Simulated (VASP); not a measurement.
Here is a VASP 6.6.1 calculation.

Contents of INCAR:

```
SYSTEM = MoS2
PREC     = Accurate       ! precision mode
ENCUT    = 520            ! plane-wave cutoff, eV
EDIFF    = 1E-7           ! SCF threshold, eV
ISMEAR   = 0              ! smearing method
SIGMA    = 0.15           ! smearing width, eV
LREAL    = .FALSE.        ! projectors in reciprocal space
LASPH    = .TRUE.         ! aspherical terms in the spheres
NELM     = 100            ! most SCF steps
ALGO     = Normal         ! electronic algorithm
ISIF     = 2              ! what is computed and relaxed
LWAVE    = .FALSE.        ! write WAVECAR
LCHARG   = .FALSE.        ! write CHGCAR
GGA      = PS             ! functional
IVDW     = 12             ! dispersion correction
NBANDS   = 49             ! bands
```

KPOINTS

```
regular mesh
0
G
  14 14 3
  0 0 0
```

POSCAR

```
MoS2
1.0
   -1.5399048628     -2.6671934611      0.0000000000
    1.5399048628     -2.6671934611      0.0000000000
    0.0000000000      0.0000000000     18.5911508613
Mo S
3 6
Direct
    0.3333333333      0.3333333333      0.1558776786
    0.6666666667      0.6666666667      0.4676953993
    1.0000000000      1.0000000000      0.7795131200
    1.0000000000      1.0000000000      0.5542819744
    0.3333333333      0.3333333333      0.8660996951
    0.6666666667      0.6666666667      0.2424642537
    1.0000000000      1.0000000000      0.0692911035
    0.3333333333      0.3333333333      0.3811088242
    0.6666666667      0.6666666667      0.6929265449
```

Potentials or basis: VASP PAW PBE potentials, release 64 (Mo_sv, S).

Run with:

```console
$ cat potpaw_PBE.64/Mo_sv/POTCAR potpaw_PBE.64/S/POTCAR > POTCAR
$ mpirun -np 1 vasp_std > vasp.out
```

What does it give for the band gap on the k mesh?

Zero (bands 39 and 40 overlap by 0.46 eV).

What does it give for the largest force?

0.168 eV/Å.

Forces on the atoms (eV/Å):
```
Mo   0.000  0.000 -0.097
Mo   0.000  0.000  0.000
Mo   0.000  0.000  0.097
S    0.000  0.000  0.019
S    0.000  0.000  0.168
S    0.000  0.000  0.079
S    0.000  0.000 -0.168
S    0.000  0.000 -0.019
S    0.000  0.000 -0.079
```

Caveat: the PAW data sets were made with another functional, which shifts forces and pressure a little.

Run time: the PBEsol+D3(BJ) single point behind this (9 atoms in its input) took 16 min on one MPI rank of Intel Xeon 8259CL. The host was shared with other jobs.
